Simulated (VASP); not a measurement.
# Hf (P6_3/mmc) in VASP: single point with PBE+D3(BJ)

Aim: the single point of Hf with PBE+D3(BJ).

Everything below comes from runs of VASP 6.6.1. Logs are shortened: lines on timing, memory, paths and dates and some standing lists are left out, and cuts for length are marked.

## 1. The cell of the first run

The structure is hexagonal, space group P6_3/mmc (No. 194). The conventional cell has a = 3.171 Å, b = 3.171 Å, c = 5.016 Å, α = 90.00°, β = 90.00°, γ = 120.00°. Within 4.1 Å of Hf (site symmetry -6m2) lie 12 Hf at 3.11 to 3.17 Å.

## 2. Single point, PBE+D3(BJ)

INCAR

```
SYSTEM = Hf
PREC = Accurate
ENCUT = 500
EDIFF = 1E-6
ISMEAR = 0
SIGMA = 0.1
LREAL = .False.
LASPH = .True.
NELM = 120
ALGO = Normal
ISIF = 2
LWAVE = .False.
LCHARG = .False.
GGA = PE
IVDW = 12
NBANDS = 17
GGA_COMPAT = .False.
```

KPOINTS

```
Automatic mesh
0
Gamma
  15 15 8
  0 0 0
```

POSCAR

```
Hf
1.0
    3.1713204856      0.0000000000      0.0000000000
   -1.5856602428      2.7464441041      0.0000000000
    0.0000000000      0.0000000000      5.0162405326
Hf
2
Direct
    0.3333333333      0.6666666667      0.2500000000
    0.6666666667      0.3333333333      0.7500000000
```

Potentials or basis: VASP PAW PBE potentials, release 64 (Hf_pv).

Command:

```sh
$ cat potpaw_PBE.64/Hf_pv/POTCAR > POTCAR
$ mpirun -np 1 vasp_std > vasp.out
```

OUTCAR:

```text
SYSTEM = Hf
   PREC = Accurate
   ENCUT = 500
   EDIFF = 1E-6
   ISMEAR = 0
   LREAL = .False.
   LASPH = .True.
   NELM = 120
   ISIF = 2
   GGA = PE
   IVDW = 12
 IVDW          = 12

 ion  position               nearest neighbor table
   1  0.333  0.667  0.250-   2 3.11   2 3.11   2 3.11   2 3.11   2 3.11   2 3.11
   2  0.667  0.333  0.750-   1 3.11   1 3.11   1 3.11   1 3.11   1 3.11   1 3.11

  LATTYP: Found a hexagonal cell.
 ALAT       =     3.1713204856
 C/A-ratio  =     1.5817513731

  Lattice vectors:

 A1 = (   3.1713204856,   0.0000000000,   0.0000000000)
 A2 = (  -1.5856602428,   2.7464441041,   0.0000000000)
 A3 = (   0.0000000000,   0.0000000000,   5.0162405326)

Analysis of symmetry for initial positions (statically):
=====================================================================
 Subroutine PRICEL returns:
 Original cell was already a primitive cell.

 Routine SETGRP: Setting up the symmetry group for a
 hexagonal supercell.

 Subroutine GETGRP returns: Found 24 space group operations
 (whereof 12 operations were pure point group operations)
 out of a pool of 24 trial point group operations.

The static configuration has the point symmetry D_3d.
 The point group associated with its full space group is D_6h.

Analysis of symmetry for dynamics (positions and initial velocities):
=====================================================================
 Subroutine PRICEL returns:
 Original cell was already a primitive cell.

 Routine SETGRP: Setting up the symmetry group for a
 hexagonal supercell.

 Subroutine GETGRP returns: Found 24 space group operations
 (whereof 12 operations were pure point group operations)
 out of a pool of 24 trial point group operations.

The dynamic configuration has the point symmetry D_3d.
 The point group associated with its full space group is D_6h.

 Subroutine INISYM returns: Found 24 space group operations
 (whereof 12 operations are pure point group operations),
 and found     1 'primitive' translations

----------------------------------------------------------------------------------------

                                     Primitive cell

  volume of cell :      43.6907

  direct lattice vectors                    reciprocal lattice vectors
     3.171320486  0.000000000  0.000000000     0.315326062  0.182053587  0.000000000
    -1.585660243  2.746444104  0.000000000     0.000000000  0.364107174  0.000000000
     0.000000000  0.000000000  5.016240533     0.000000000  0.000000000  0.199352482

  length of vectors
     3.171320486  3.171320486  5.016240533     0.364107174  0.364107174  0.199352482

  position of ions in fractional coordinates (direct lattice)
     0.333333333  0.666666667  0.250000000
     0.666666667  0.333333333  0.750000000

  ion indices of the primitive-cell ions
   primitive index   ion index
                 1           1
                 2           2

----------------------------------------------------------------------------------------

 KPOINTS: Automatic mesh

Automatic generation of k-mesh.
 Grid dimensions read from file:
 generate k-points for:   15   15    8

 Generating k-lattice:

  Cartesian coordinates                     Fractional coordinates (reciprocal lattice)
     0.021021737  0.012136906  0.000000000     0.066666667  0.000000000  0.000000000
     0.000000000  0.024273812  0.000000000     0.000000000  0.066666667  0.000000000
     0.000000000  0.000000000  0.024919060     0.000000000  0.000000000  0.125000000

  Length of vectors
     0.024273812  0.024273812  0.024919060

  Shift w.r.t. Gamma in fractional coordinates (k-lattice)
     0.000000000  0.000000000  0.000000000

 Subroutine IBZKPT returns following result:
 ===========================================

 Found    135 irreducible k-points:

 Following reciprocal coordinates:
            Coordinates               Weight
  0.000000  0.000000  0.000000      1.000000
  0.066667  0.000000  0.000000      6.000000
  0.133333  0.000000  0.000000      6.000000
  0.200000  0.000000  0.000000      6.000000
  0.266667  0.000000  0.000000      6.000000
  0.333333  0.000000  0.000000      6.000000
[... 16 lines left out ...]
  0.333333  0.200000  0.000000     12.000000
  0.400000  0.200000  0.000000      6.000000
 [... further k-points ...]
   k-points           NKPTS =    135   k-points in BZ     NKDIM =    135   number of bands    NBANDS=     17
   number of dos      NEDOS =    301   number of ions     NIONS =      2
   total plane-waves  NPLWV =  23040
   dimension x,y,z NGX =    24 NGY =   24 NGZ =   40
   dimension x,y,z NGXF=    48 NGYF=   48 NGZF=   80
   ions per type =               2
   NGX,Y,Z   is equivalent  to a cutoff of  12.58, 12.58, 13.26 a.u.
   NGXF,Y,Z  is equivalent  to a cutoff of  25.16, 25.16, 26.51 a.u.
 SYSTEM =  Hf
   PREC   = accura    normal or accurate (medium, high low for compatibility)
   ISTART =      0    job   : 0-new  1-cont  2-samecut
   ICHARG =      2    charge: 1-file 2-atom 10-const
   ISPIN  =      1    spin polarized calculation?
   LNONCOLLINEAR =      F non collinear calculations
   LSORBIT =      F    spin-orbit coupling
   LASPH  =      T    aspherical Exc in radial PAW
   ENCUT  =  500.0 eV  36.75 Ry    6.06 a.u.   5.78  5.78  9.15*2*pi/ulx,y,z
   NELM   =    120;   NELMIN=  2; NELMDL= -5     # of ELM steps
   EDIFF  = 0.1E-05   stopping-criterion for ELM
   LREAL  =      F    real-space projection
   EDIFFG = 0.1E-04   stopping-criterion for IOM
   NSW    =      0    number of steps for IOM
   IBRION =     -1    ionic relax: 0-MD 1-quasi-New 2-CG
   NFREE  =      0    steps in history (QN), initial steepest desc. (CG)
   ISIF   =      2    stress and relaxation
   ISYM   =      2    0-nonsym 1-usesym 2-fastsym
   POTIM  = 0.5000    time-step for ionic-motion
   TEBEG  =    0.0;   TEEND  =   0.0 temperature during run
   PSTRESS=    0.0 pullay stress
   NELECT =      20.0000    total number of electrons
   NUPDOWN=      -1.0000    fix difference up-down
   EMIN   =  10.00;   EMAX   =-10.00  energy-range for DOS
   EFERMI =   0.00;   METHOD = LEGACY
   ISMEAR =     0;   SIGMA  =   0.10  broadening in eV -4-tet -1-fermi 0-gaus
   EFERMI_NEDOS =   21; number of points for ismear=-14 and -15
   IALGO  =     38    algorithm
   IMIX   =      4    mixing-type and parameters
     AMIX     =   0.40;   BMIX     =  1.00
     AMIX_MAG =   1.60;   BMIX_MAG =  1.00
  volume/ion in A,a.u.               =      21.85       147.42
  Fermi-wavevector in a.u.,A,eV,Ry     =   1.261697  2.384262 21.658834  1.591879
  Thomas-Fermi vector in A             =   2.395143
   LORBIT       =      0    0 simple, 1 ext, 2 COOP (PROOUT), +10 PAW based schemes
   GGA     = PE    functional components
   LHFCALC =     F    Hartree Fock is set to
   AEXX    =    0.0000 exact exchange contribution
   IVDW    =    12    specifies the selected vdW correction
   LEPSILON=     F    determine dielectric tensor
   LRPA    =     F    only Hartree local field effects (RPA)
 non-spin polarized calculation
 Gauss-broadening in eV      SIGMA  =   0.10
  energy-cutoff  :      500.00
  volume of cell :       43.69
 maximum number of plane-waves:      1130
 NGX is ok and might be reduce to    24

 number of electron      19.9999998 magnetization

 Free energy of the ion-electron system (eV)
  ---------------------------------------------------
  ext. energy  EPLUGINS =         0.00000000
  ---------------------------------------------------
  free energy    TOTEN  =       -19.84244701 eV

  energy without entropy =      -19.83520892  energy(sigma->0) =      -19.83882797

 E-fermi :   5.0918     XC(G=0): -11.3920

 val. band max:        5.0884561013   @ k =   0.1333   0.0667   0.3750
 cond. band min:       5.1110330431   @ k =   0.0667   0.0000   0.5000
 fundamental gap:      0.0225769419
 Fermi energy:         5.0918006944

 k-point     1 :       0.0000    0.0000    0.0000
  band No.  band energies     occupation
      1     -25.9763      2.00000
      2     -25.1692      2.00000
      3     -25.1692      2.00000
      4     -25.0371      2.00000
      5     -25.0313      2.00000
      6     -25.0313      2.00000
[... 9 lines left out ...]
     16       7.7715      0.00000
     17      10.5465      0.00000

 k-point     2 :       0.0667    0.0000    0.0000
  band No.  band energies     occupation
      1     -25.9638      2.00000
      2     -25.1960      2.00000
      3     -25.1782      2.00000
      4     -25.0597      2.00000
      5     -25.0429      2.00000
      6     -25.0348      2.00000
[... 9 lines left out ...]
     16       7.6364      0.00000
     17      10.6615      0.00000

 k-point     3 :       0.1333    0.0000    0.0000
  band No.  band energies     occupation
      1     -25.9274      2.00000
      2     -25.2718      2.00000
      3     -25.2031      2.00000
      4     -25.1385      2.00000
      5     -25.0601      2.00000
      6     -25.0453      2.00000
[... 9 lines left out ...]
     16       7.6109      0.00000
     17      10.9156      0.00000

 k-point     4 :       0.2000    0.0000    0.0000
  band No.  band energies     occupation
      1     -25.8703      2.00000
      2     -25.3834      2.00000
      3     -25.2508      2.00000
      4     -25.2385      2.00000
      5     -25.0889      2.00000
      6     -25.0618      2.00000
[... 9 lines left out ...]
     16       8.1985      0.00000
     17      11.1963      0.00000

 k-point     5 :       0.2667    0.0000    0.0000
  band No.  band energies     occupation
      1     -25.7977      2.00000
      2     -25.5116      2.00000
      3     -25.3747      2.00000
      4     -25.2777      2.00000
      5     -25.1288      2.00000
      6     -25.0818      2.00000
[... 9 lines left out ...]
     16       8.9688      0.00000
     17      11.4280      0.00000

 k-point     6 :       0.3333    0.0000    0.0000
  band No.  band energies     occupation
      1     -25.7173      2.00000
      2     -25.6337      2.00000
      3     -25.4886      2.00000
      4     -25.3141      2.00000
      5     -25.1779      2.00000
      6     -25.1016      2.00000
[... 9 lines left out ...]
     16       9.8520      0.00000
     17      11.5887      0.00000

 k-point     7 :       0.4000    0.0000    0.0000
  band No.  band energies     occupation
      1     -25.7285      2.00000
      2     -25.6404      2.00000
      3     -25.5750      2.00000
      4     -25.3419      2.00000
      5     -25.2302      2.00000
      6     -25.1175      2.00000
[... 9 lines left out ...]
     16      10.7405      0.00000
     17      11.6839      0.00000

 k-point     8 :       0.4667    0.0000    0.0000
  band No.  band energies     occupation
      1     -25.7800      2.00000
      2     -25.6215      2.00000
      3     -25.5874      2.00000
      4     -25.3570      2.00000
      5     -25.2697      2.00000
      6     -25.1263      2.00000
[... 9 lines left out ...]
     16      11.6254      0.00000
     17      11.7269      0.00000
[... 203 lines left out ...]
      1     -25.7044      2.00000
      2     -25.6134      2.00000
      3     -25.5711      2.00000
      4     -25.3812      2.00000
      5     -25.2495      2.00000
      6     -25.1823      2.00000
[... 9 lines left out ...]
     16      11.3786      0.00000
     17      11.5904      0.00000

 k-point    20 :       0.4000    0.1333    0.0000
  band No.  band energies     occupation
      1     -25.7509      2.00000
      2     -25.5962      2.00000
      3     -25.5588      2.00000
      4     -25.4098      2.00000
      5     -25.2917      2.00000
      6     -25.1944      2.00000
[... 9 lines left out ...]
     16      11.3999      0.00000
     17      12.2413      0.00000

 k-point    21 :       0.2000    0.2000    0.0000
  band No.  band energies     occupation
      1     -25.6962      2.00000
      2     -25.5670      2.00000
      3     -25.5477      2.00000
      4     -25.3164      2.00000
      5     -25.1913      2.00000
      6     -25.1831      2.00000
[... 9 lines left out ...]
     16      10.6183      0.00000
     17      11.2258      0.00000

 k-point    22 :       0.2667    0.2000    0.0000
  band No.  band energies     occupation
      1     -25.6491      2.00000
      2     -25.6196      2.00000
      3     -25.5744      2.00000
      4     -25.3783      2.00000
      5     -25.2446      2.00000
      6     -25.2283      2.00000
[... 9 lines left out ...]
     16      11.2047      0.00000
     17      11.5620      0.00000

 k-point    23 :       0.3333    0.2000    0.0000
  band No.  band energies     occupation
      1     -25.7045      2.00000
      2     -25.5753      2.00000
      3     -25.5497      2.00000
      4     -25.4387      2.00000
      5     -25.2987      2.00000
      6     -25.2572      2.00000
[... 9 lines left out ...]
     16      11.1869      0.00000
     17      12.1341      0.00000

 k-point    24 :       0.4000    0.2000    0.0000
  band No.  band energies     occupation
      1     -25.7238      2.00000
      2     -25.5683      2.00000
      3     -25.5158      2.00000
      4     -25.4680      2.00000
      5     -25.3270      2.00000
      6     -25.2671      2.00000
[... 9 lines left out ...]
     16      11.1797      0.00000
     17      11.6765      0.00000

 [... further k-points ...]

------------------------ aborting loop because EDIFF is reached ----------------------------------------

 Edisp (eV)   -0.92314

 E8    (eV) :    -0.4954

  FORCE on cell =-STRESS in cart. coord.  units (eV):
  Direction    XX          YY          ZZ          XY          YZ          ZX
  --------------------------------------------------------------------------------------
  -------------------------------------------------------------------------------------
  Total      -0.11165    -0.11165    -0.13899     0.00000     0.00000    -0.00000
  in kB      -4.09430    -4.09430    -5.09682     0.00000     0.00000    -0.00000
  external pressure =       -4.43 kB  Pullay stress =        0.00 kB

 VOLUME and BASIS-vectors are now :
 -----------------------------------------------------------------------------
  energy-cutoff  :      500.00
  volume of cell :       43.69
      direct lattice vectors                 reciprocal lattice vectors
     3.171320486  0.000000000  0.000000000     0.315326062  0.182053587  0.000000000
    -1.585660243  2.746444104  0.000000000     0.000000000  0.364107174  0.000000000
     0.000000000  0.000000000  5.016240533     0.000000000  0.000000000  0.199352482

 POSITION                                       TOTAL-FORCE (eV/Angst)
 -----------------------------------------------------------------------------------
     -0.00000      1.83096      1.25406         0.000000     -0.000000      0.000000
      1.58566      0.91548      3.76218        -0.000000      0.000000      0.000000
 -----------------------------------------------------------------------------------
    total drift:                                0.000000     -0.000000      0.000000

  FREE ENERGIE OF THE ION-ELECTRON SYSTEM (eV)
  ---------------------------------------------------
  free  energy   TOTEN  =       -20.7655862016 eV

  energy  without entropy=      -20.7583481108  energy(sigma->0) =      -20.76196716
```

Wall time 46 s (1 thread of Intel Xeon 8481C, shared host); peak memory 0.22 GiB.

Results:

| Item | Value |
| --- | --- |
| Free energy | -20.7656 eV |
| Pressure | -0.4 GPa |
| Band gap on the k mesh | zero (bands 10 and 11 overlap by 1.63 eV) |
| Dispersion energy per atom | -0.462 eV |

Levels at points of the mesh, in eV from the Fermi level:
```
           k point  band 8  band 9  band 10  band 11  band 12  band 13
(0.00, 0.00, 0.00)   -3.79    0.72     1.18     1.18     1.47     2.03
(0.00, 0.00, 0.50)   -5.45    0.13     0.13     1.07     1.07     1.07
```

Caveat: spin-orbit coupling is left out, which moves the levels of the heavy elements.

The gap in the log of VASP goes by the Fermi energy; the results here count the filled bands.